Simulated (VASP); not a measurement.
# MoS2: single point with PBEsol+D4

The system is MoS2, a slab with vacuum.

```
S Mo
1.0
     3.12795    0.00000    0.00000
    -1.56398    2.70889    0.00000
     0.00000    0.00000   24.46000
S Mo
2 1
Direct
  0.66667 0.33333 0.30036
  0.66667 0.33333 0.42790
  0.33333 0.66667 0.36415
```

* Program: VASP 6.6.1
* Task: single point
* Functional: PBEsol
* Dispersion: D4
* Potentials or basis: VASP PAW PBE potentials, release 64 (S, Mo_sv)
* Cutoff: 400 eV
* k mesh: 12 × 12 × 1
* Occupations: gaussian, width 0.04 eV
* Spin: no spin polarisation
* Dipole correction: yes
* Further INCAR settings: ALGO = Normal; EDIFF = 1e-06; NBANDS = 20; NELMDL = -8

| Quantity | Value |
| --- | --- |
| Largest force | 0.020 eV/Å |
| Band gap on the k mesh | 1.86 eV |
| Dispersion energy per atom | -0.171 eV |

Forces on the atoms (eV/Å):
```
S    0.000  0.000 -0.003
S    0.000  0.000  0.020
Mo   0.000  0.000 -0.017
```

Levels at points of the mesh, in eV from the valence-band top:
| k point | band 10 | band 11 | band 12 | band 13 | band 14 | band 15 | band 16 | band 17 |
| --- | --- | --- | --- | --- | --- | --- | --- | --- |
| (0.00, 0.00, 0.00) | -1.90 | -1.44 | -1.44 | -0.12 | 2.93 | 2.93 | 3.20 | 3.20 |
| (0.50, 0.00, 0.00) | -3.21 | -1.97 | -0.86 | -0.67 | 2.46 | 2.96 | 3.98 | 4.52 |

Run time: 37 s on 1 thread of Intel(R) Xeon(R) Platinum 8481C CPU @ 2.70GHz (Sapphire Rapids), with other jobs on the host, peak memory 0.25 GiB.

Caveat: the PAW data sets were made with another functional, which shifts forces and pressure a little.
